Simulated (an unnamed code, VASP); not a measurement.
## SnGe2Se3 in VASP and in the unnamed code

```
Sn Ge Se
1.0
    -2.05382    2.05382    8.72809
     2.05382   -2.05382    8.72809
     2.05382    2.05382   -8.72809
Sn Ge Se
1 2 3
Cartesian
  0.0000 0.0000 8.7281
  0.0000 0.0000 14.4756
  0.0000 0.0000 2.9806
  0.0000 0.0000 11.7364
  0.0000 0.0000 0.0000
  0.0000 0.0000 5.7198
```

Alike in both runs: functional PBE; k mesh 6 × 6 × 6; occupations gaussian, width 0.1 eV; no spin polarisation.

The unnamed code relaxed the structure, and its values are those at the end. VASP's run is a single point on that final structure, the one shown.

```csv
,VASP,unnamed code
version,VASP 6.6.1,unnamed code
potentials or method,"VASP PAW PBE potentials, release 64 (Sn_d, Ge_d, Se)","scalar-relativistic, plane waves, PAW"
plane-wave cutoff (eV),520,420
valence electrons in the cell,60,90
```

The unnamed code gave:

| Item | Value |
| --- | --- |
| gap on the k mesh at the Fermi level (eV) | 0.17 |
| least direct gap on the mesh (eV) | 0.17 |
| pressure (GPa) | 0.0 |
| rms of the force components (eV/Å) | 0.009 |

Problem. Which values does VASP return?

Solution. gap on the k mesh at the Fermi level (eV): 0.17; least direct gap on the mesh (eV): 0.17; pressure (GPa): 0.0; rms of the force components (eV/Å): 0.007.

VASP's potentials hold 60 valence electrons a cell and the unnamed code's 90, so a difference there can come from the potentials and not from the codes.

Cost of the runs:

|  | VASP | unnamed code |
| --- | --- | --- |
| wall time | not given | 36 s |
| run on | 1 core | 1 thread |
| processor | Intel Xeon Platinum 8488C (Sapphire Rapids) | Intel Xeon 6975P-C (Granite Rapids) |
| launch command | `mpirun -np 1 vasp_std > vasp.out` | `dft run input.yaml --threads 1 --pin off --max-ram 2560MiB --backend cpu --events-out ev --progress --plain --runs-dir out` |

Each run was timed once on a host shared with other jobs, which can slow it. The unnamed code's time covers its whole relaxation, of 5 steps. The unnamed code was a development build.
